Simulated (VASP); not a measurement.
# Be2CuGe2 (P4/nmm) in VASP: single point with PBE

Aim: the single point of Be2CuGe2 with PBE.

Everything below comes from runs of VASP 6.6.1. Logs are shortened: lines on timing, memory, paths and dates and some standing lists are left out, and cuts for length are marked.

## 1. The cell of the first run

The structure is tetragonal, space group P4/nmm (No. 129). Conventional cell: a = 3.738 Å, b = 3.738 Å, c = 9.224 Å, α = 90.00°, β = 90.00°, γ = 90.00°. Within 2.9 Å of Ge (site symmetry 4mm) lie 5 Be at 2.23 to 2.40 Å and 4 Cu at 2.86 Å. Ge (site symmetry -4m2) has 4 Be at 2.12 Å and 4 Ge at 2.64 Å within 2.8 Å. Cu (site symmetry 4mm) has 9 Ge at 2.86 to 3.51 Å and 9 Be at 2.95 to 3.31 Å and 4 Cu at 3.74 Å within 3.8 Å. Within 2.8 Å of Be (site symmetry 4mm) lie 5 Ge at 2.12 to 2.40 Å. Within 3.0 Å of Be (site symmetry -4m2) lie 4 Ge at 2.23 Å and 4 Be at 2.64 Å and 4 Cu at 2.96 Å.

## 2. Single point, PBE

The input, INCAR:

```
SYSTEM = Be2CuGe2
  PREC = Accurate
  ENCUT = 600
  EDIFF = 1E-6
  ISMEAR = -1
  SIGMA = 0.1
  LREAL = .FALSE.
  LASPH = .TRUE.
  NELM = 120
  ALGO = Normal
  ISIF = 2
  LWAVE = .FALSE.
  LCHARG = .TRUE.
  GGA = PE
  LELF = .TRUE.
  LVHAR = .TRUE.
  NBANDS = 54
  GGA_COMPAT = .FALSE.
```

The input, KPOINTS:

```
Automatic mesh
0
G
  5 5 2
  0 0 0
```

The input, POSCAR:

```
Be2CuGe2
1.0
    3.7381310000      0.0000000000      0.0000000000
    0.0000000000      3.7381310000      0.0000000000
    0.0000000000      0.0000000000      9.2244440000
Ge Cu Be
4 2 4
Direct
    0.2500000000      0.2500000000      0.3680000000
    0.7500000000      0.7500000000      0.6320000000
    0.7500000000      0.2500000000      0.0000000000
    0.2500000000      0.7500000000      0.0000000000
    0.2500000000      0.2500000000      0.7490000000
    0.7500000000      0.7500000000      0.2510000000
    0.2500000000      0.2500000000      0.1080000000
    0.7500000000      0.7500000000      0.8920000000
    0.7500000000      0.2500000000      0.5000000000
    0.2500000000      0.7500000000      0.5000000000
```

Potentials or basis: VASP PAW PBE potentials, release 64 (Ge_d, Cu, Be).

Started as:

```
cat potpaw_PBE.64/Ge_d/POTCAR potpaw_PBE.64/Cu/POTCAR potpaw_PBE.64/Be/POTCAR > POTCAR
mpirun -np 1 vasp_std > vasp.out
```

OUTCAR:

```text
SYSTEM = Be2CuGe2
   PREC = Accurate
   ENCUT = 600
   EDIFF = 1E-6
   ISMEAR = -1
   LREAL = .FALSE.
   LASPH = .TRUE.
   NELM = 120
   ISIF = 2
   GGA = PE

 ion  position               nearest neighbor table
   1  0.250  0.250  0.368-   9 2.23  10 2.23  10 2.23   9 2.23   7 2.40   6 2.86   6 2.86   6 2.86
                             6 2.86
   2  0.750  0.750  0.632-   9 2.23  10 2.23   9 2.23  10 2.23   8 2.40   5 2.86   5 2.86   5 2.86
                             5 2.86
   3  0.750  0.250  0.000-   7 2.12   8 2.12   8 2.12   7 2.12   4 2.64   4 2.64   4 2.64   4 2.64

   4  0.250  0.750  0.000-   7 2.12   8 2.12   7 2.12   8 2.12   3 2.64   3 2.64   3 2.64   3 2.64

   5  0.250  0.250  0.749-   2 2.86   2 2.86   2 2.86   2 2.86
   6  0.750  0.750  0.251-   1 2.86   1 2.86   1 2.86   1 2.86
   7  0.250  0.250  0.108-   3 2.12   4 2.12   4 2.12   3 2.12   1 2.40
   8  0.750  0.750  0.892-   3 2.12   4 2.12   3 2.12   4 2.12   2 2.40
   9  0.750  0.250  0.500-   1 2.23   2 2.23   2 2.23   1 2.23
  10  0.250  0.750  0.500-   1 2.23   2 2.23   1 2.23   2 2.23

  LATTYP: Found a simple tetragonal cell.
 ALAT       =     3.7381310000
 C/A-ratio  =     2.4676620482

  Lattice vectors:

 A1 = (   3.7381310000,   0.0000000000,   0.0000000000)
 A2 = (   0.0000000000,   3.7381310000,   0.0000000000)
 A3 = (   0.0000000000,   0.0000000000,   9.2244440000)

Analysis of symmetry for initial positions (statically):
=====================================================================
 Subroutine PRICEL returns:
 Original cell was already a primitive cell.

 Routine SETGRP: Setting up the symmetry group for a
 simple tetragonal supercell.

 Subroutine GETGRP returns: Found 16 space group operations
 (whereof  4 operations were pure point group operations)
 out of a pool of 16 trial point group operations.

The static configuration has the point symmetry C_2h.
 The point group associated with its full space group is D_4h.

Analysis of symmetry for dynamics (positions and initial velocities):
=====================================================================
 Subroutine PRICEL returns:
 Original cell was already a primitive cell.

 Routine SETGRP: Setting up the symmetry group for a
 simple tetragonal supercell.

 Subroutine GETGRP returns: Found 16 space group operations
 (whereof  4 operations were pure point group operations)
 out of a pool of 16 trial point group operations.

The dynamic configuration has the point symmetry C_2h.
 The point group associated with its full space group is D_4h.

 Subroutine INISYM returns: Found 16 space group operations
 (whereof  4 operations are pure point group operations),
 and found     1 'primitive' translations

----------------------------------------------------------------------------------------

                                     Primitive cell

  volume of cell :     128.8989

  direct lattice vectors                    reciprocal lattice vectors
     3.738131000  0.000000000  0.000000000     0.267513364  0.000000000  0.000000000
     0.000000000  3.738131000  0.000000000     0.000000000  0.267513364  0.000000000
     0.000000000  0.000000000  9.224444000     0.000000000  0.000000000  0.108407618

  length of vectors
     3.738131000  3.738131000  9.224444000     0.267513364  0.267513364  0.108407618

  position of ions in fractional coordinates (direct lattice)
     0.250000000  0.250000000  0.368000000
     0.750000000  0.750000000  0.632000000
     0.750000000  0.250000000  0.000000000
     0.250000000  0.750000000  0.000000000
     0.250000000  0.250000000  0.749000000
     0.750000000  0.750000000  0.251000000
     0.250000000  0.250000000  0.108000000
     0.750000000  0.750000000  0.892000000
     0.750000000  0.250000000  0.500000000
     0.250000000  0.750000000  0.500000000

  ion indices of the primitive-cell ions
   primitive index   ion index
                 1           1
                 2           2
                 3           3
                 4           4
                 5           5
                 6           6
                 7           7
                 8           8
                 9           9
                10          10

----------------------------------------------------------------------------------------

 KPOINTS: Automatic mesh

Automatic generation of k-mesh.
 Grid dimensions read from file:
 generate k-points for:    5    5    2

 Generating k-lattice:

  Cartesian coordinates                     Fractional coordinates (reciprocal lattice)
     0.053502673  0.000000000  0.000000000     0.200000000  0.000000000  0.000000000
     0.000000000  0.053502673  0.000000000     0.000000000  0.200000000  0.000000000
     0.000000000  0.000000000  0.054203809     0.000000000  0.000000000  0.500000000

  Length of vectors
     0.053502673  0.053502673  0.054203809

  Shift w.r.t. Gamma in fractional coordinates (k-lattice)
     0.000000000  0.000000000  0.000000000

 Subroutine IBZKPT returns following result:
 ===========================================

 Found     12 irreducible k-points:

 Following reciprocal coordinates:
            Coordinates               Weight
  0.000000  0.000000  0.000000      1.000000
  0.200000  0.000000  0.000000      4.000000
  0.400000  0.000000  0.000000      4.000000
  0.200000  0.200000  0.000000      4.000000
  0.400000  0.200000  0.000000      8.000000
  0.400000  0.400000  0.000000      4.000000
  0.000000  0.000000  0.500000      1.000000
  0.200000  0.000000  0.500000      4.000000
  0.400000  0.000000  0.500000      4.000000
  0.200000  0.200000  0.500000      4.000000
  0.400000  0.200000  0.500000      8.000000
  0.400000  0.400000  0.500000      4.000000
   k-points           NKPTS =     12   k-points in BZ     NKDIM =     12   number of bands    NBANDS=     54
   number of dos      NEDOS =    301   number of ions     NIONS =     10
   total plane-waves  NPLWV =  72000
   dimension x,y,z NGX =    30 NGY =   30 NGZ =   80
   dimension x,y,z NGXF=    60 NGYF=   60 NGZF=  160
   ions per type =               4   2   4
   NGX,Y,Z   is equivalent  to a cutoff of  13.34, 13.34, 14.42 a.u.
   NGXF,Y,Z  is equivalent  to a cutoff of  26.68, 26.68, 28.84 a.u.
 SYSTEM =  Be2CuGe2
   PREC   = accura    normal or accurate (medium, high low for compatibility)
   ISTART =      0    job   : 0-new  1-cont  2-samecut
   ICHARG =      2    charge: 1-file 2-atom 10-const
   ISPIN  =      1    spin polarized calculation?
   LNONCOLLINEAR =      F non collinear calculations
   LSORBIT =      F    spin-orbit coupling
   LASPH  =      T    aspherical Exc in radial PAW
   ENCUT  =  600.0 eV  44.10 Ry    6.64 a.u.   7.47  7.47 18.42*2*pi/ulx,y,z
   NELM   =    120;   NELMIN=  2; NELMDL= -5     # of ELM steps
   EDIFF  = 0.1E-05   stopping-criterion for ELM
   LREAL  =      F    real-space projection
[... 7 lines left out ...]
   TEBEG  =    0.0;   TEEND  =   0.0 temperature during run
   PSTRESS=    0.0 pullay stress
   NELECT =      86.0000    total number of electrons
   NUPDOWN=      -1.0000    fix difference up-down
   EMIN   =  10.00;   EMAX   =-10.00  energy-range for DOS
   EFERMI =   0.00;   METHOD = LEGACY
   ISMEAR =    -1;   SIGMA  =   0.10  broadening in eV -4-tet -1-fermi 0-gaus
   EFERMI_NEDOS =   21; number of points for ismear=-14 and -15
   IALGO  =     38    algorithm
   IMIX   =      4    mixing-type and parameters
     AMIX     =   0.40;   BMIX     =  1.00
     AMIX_MAG =   1.60;   BMIX_MAG =  1.00
  volume/ion in A,a.u.               =      12.89        86.99
  Fermi-wavevector in a.u.,A,eV,Ry     =   1.430511  2.703274 27.842446  2.046362
  Thomas-Fermi vector in A             =   2.550348
   LORBIT       =      0    0 simple, 1 ext, 2 COOP (PROOUT), +10 PAW based schemes
   GGA     = PE    functional components
   LHFCALC =     F    Hartree Fock is set to
   AEXX    =    0.0000 exact exchange contribution
   IVDW    =     0    specifies the selected vdW correction
   LEPSILON=     F    determine dielectric tensor
   LRPA    =     F    only Hartree local field effects (RPA)
 non-spin polarized calculation
  energy-cutoff  :      600.00
  volume of cell :      128.90
 maximum number of plane-waves:      4356
 NGX is ok and might be reduce to    30

 number of electron      86.0000030 magnetization

 Free energy of the ion-electron system (eV)
  ---------------------------------------------------
  ext. energy  EPLUGINS =         0.00000000
  ---------------------------------------------------
  free energy    TOTEN  =       -34.06487010 eV

  energy without entropy =      -33.91224564  energy(sigma->0) =      -33.98855787

 E-fermi :   6.8253     XC(G=0): -11.3568

 val. band max:        6.8233010942   @ k =   0.4000   0.2000   0.5000
 cond. band min:       6.8307378640   @ k =   0.4000   0.4000   0.0000
 fundamental gap:      0.0074367698
 Fermi energy:         6.8252656068

 k-point     1 :       0.0000    0.0000    0.0000
  band No.  band energies     occupation
      1     -17.9578      2.00000
      2     -17.9185      2.00000
      3     -17.7944      2.00000
      4     -17.7766      2.00000
      5     -17.7766      2.00000
      6     -17.6767      2.00000
[... 46 lines left out ...]
     53      12.7215      0.00000
     54      12.7228      0.00000

 k-point     2 :       0.2000    0.0000    0.0000
  band No.  band energies     occupation
      1     -17.9216      2.00000
      2     -17.8921      2.00000
      3     -17.7753      2.00000
      4     -17.7672      2.00000
      5     -17.7668      2.00000
      6     -17.6955      2.00000
[... 46 lines left out ...]
     53      12.1280      0.00000
     54      12.3773      0.00000
[... 511 lines left out ...]
     53      12.4811      0.00000
     54      13.4181      0.00000

 k-point    12 :       0.4000    0.4000    0.5000
  band No.  band energies     occupation
      1     -17.8597      2.00000
      2     -17.8275      2.00000
      3     -17.7894      2.00000
      4     -17.7877      2.00000
      5     -17.7777      2.00000
      6     -17.7658      2.00000
[... 46 lines left out ...]
     53      13.5009      0.00000
     54      13.6380      0.00000

------------------------ aborting loop because EDIFF is reached ----------------------------------------

  FORCE on cell =-STRESS in cart. coord.  units (eV):
  Direction    XX          YY          ZZ          XY          YZ          ZX
  --------------------------------------------------------------------------------------
  -------------------------------------------------------------------------------------
  Total       12.4525232     12.4525232     12.1128934     -0.0000000      0.0000000      0.0000000
  in kB      154.7813783    154.7813783    150.5598752     -0.0000000      0.0000000      0.0000000
  external PRESSURE =     153.3742106 kB  Pullay stress =       0.0000000 kB

 VOLUME and BASIS-vectors are now :
 -----------------------------------------------------------------------------
  energy-cutoff  :      600.00
  volume of cell :      128.90
      direct lattice vectors                 reciprocal lattice vectors
     3.738131000  0.000000000  0.000000000     0.267513364  0.000000000  0.000000000
     0.000000000  3.738131000  0.000000000     0.000000000  0.267513364  0.000000000
     0.000000000  0.000000000  9.224444000     0.000000000  0.000000000  0.108407618

 POSITION                                       TOTAL-FORCE (eV/Angst)
 -----------------------------------------------------------------------------------
      0.93453      0.93453      3.39460         0.000000     -0.000000     -2.258813
      2.80360      2.80360      5.82985        -0.000000     -0.000000      2.258813
      2.80360      0.93453      0.00000        -0.000000     -0.000000     -0.000000
      0.93453      2.80360      0.00000        -0.000000      0.000000     -0.000000
      0.93453      0.93453      6.90911        -0.000000      0.000000     -0.493599
      2.80360      2.80360      2.31534         0.000000      0.000000      0.493599
      0.93453      0.93453      0.99624         0.000000     -0.000000      4.053071
      2.80360      2.80360      8.22820         0.000000      0.000000     -4.053071
      2.80360      0.93453      4.61222         0.000000     -0.000000     -0.000000
      0.93453      2.80360      4.61222         0.000000     -0.000000     -0.000000
 -----------------------------------------------------------------------------------
    total drift:                                0.000000      0.000000     -0.000000

  FREE ENERGIE OF THE ION-ELECTRON SYSTEM (eV)
  ---------------------------------------------------
  free  energy   TOTEN  =       -34.0648701014 eV

  energy  without entropy=      -33.9122456438  energy(sigma->0) =      -33.98855787
```

Wall time 2.4 min (1 thread of Intel Xeon 8481C, shared host); peak memory 0.3 GiB.

Results:

```
Free energy            : -34.0649 eV
Pressure               : 15.3 GPa
Largest force          : 4.053 eV/Å
Band gap on the k mesh : zero (bands 43 and 44 overlap by 1.71 eV)
```

Forces in eV/Å, atoms in the order of the input:
```
Ge   0.000  0.000 -2.259
Ge   0.000  0.000  2.259
Ge   0.000  0.000  0.000
Ge   0.000  0.000  0.000
Cu   0.000  0.000 -0.494
Cu   0.000  0.000  0.494
Be   0.000  0.000  4.053
Be   0.000  0.000 -4.053
Be   0.000  0.000  0.000
Be   0.000  0.000  0.000
```

Stress tensor (GPa, compression positive):
```
15.48  0.00  0.00
 0.00 15.48  0.00
 0.00  0.00 15.06
```

Caveat: the cell stands under pressure; forces of over 1 eV/Å act on the atoms, so gaps and moduli don't describe the material at rest.
